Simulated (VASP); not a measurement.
Be6N: single point with PBE

Crystal: Be6N.

```
Be N
1.0
     4.12203    0.00000    0.00000
     0.00000    4.12203    0.00000
     0.00000    0.00000    4.12203
Be N
6 1
Direct
  0.50000 0.00000 0.00000
  0.00000 0.50000 0.00000
  0.00000 0.00000 0.50000
  0.00000 0.50000 0.50000
  0.50000 0.00000 0.50000
  0.50000 0.50000 0.00000
  0.50000 0.50000 0.50000
```

The cell was generated, and may not be a known phase.

```json
{"Program": "VASP 6.6.1", "Task": "single point", "Functional": "PBE", "Potentials or basis": "VASP PAW PBE potentials, release 64 (Be, N)", "Cutoff": "600 eV", "k mesh": "4 × 4 × 4", "Occupations": "gaussian, width 0.1 eV", "Spin": "collinear spin, ferromagnetic start", "Starting moments": "[0.0, 0.0, 0.0, 0.0, 0.0, 0.0, 1.0] μB"}
```

```yaml
Pressure: 0.0 GPa
Net_moment: 0.25 μB per cell
Site_moments: Be +0.02; N +0.04 μB
Valence_electrons_inside_the_program's_atomic_spheres: Be 1.01, 1.02 (each value once); N 3.51
```

Levels at points of the mesh, in eV from the Fermi level:
Spin up:
```csv
k point,band 6,band 7,band 8,band 9,band 10,band 11
"(0.00, 0.00, 0.00)",-0.84,-0.84,0.04,0.04,0.04,1.06
"(0.50, 0.00, 0.00)",-1.56,-1.56,-1.26,-0.13,0.04,0.98
"(0.50, 0.50, 0.00)",-2.60,-0.72,-0.72,-0.21,-0.21,2.63
"(0.50, 0.50, 0.50)",-3.99,-3.99,-2.38,1.46,1.46,1.46
```
Spin down:
```tsv
k point	band 4	band 5	band 6	band 7	band 8	band 9	band 10	band 11	band 12	band 13
(0.00, 0.00, 0.00)	-5.31	-5.31	-0.76	-0.76	0.12	0.12	0.12	1.15	1.15	1.15
(0.50, 0.00, 0.00)	-4.53	-4.53	-1.49	-1.49	-1.20	-0.04	0.12	1.07	1.07	4.10
(0.50, 0.50, 0.00)	-5.24	-3.87	-2.52	-0.64	-0.64	-0.13	-0.13	2.67	2.76	3.09
(0.50, 0.50, 0.50)	-5.83	-3.93	-3.93	-3.93	-2.37	1.55	1.55	1.55	4.95	7.23
```

Wall time 28 s on 1 thread of Intel(R) Xeon(R) Processor (Emerald Rapids) (shared host), peak memory 0.24 GiB.

Caveat: the k points lie up to 0.38 Å⁻¹ apart.
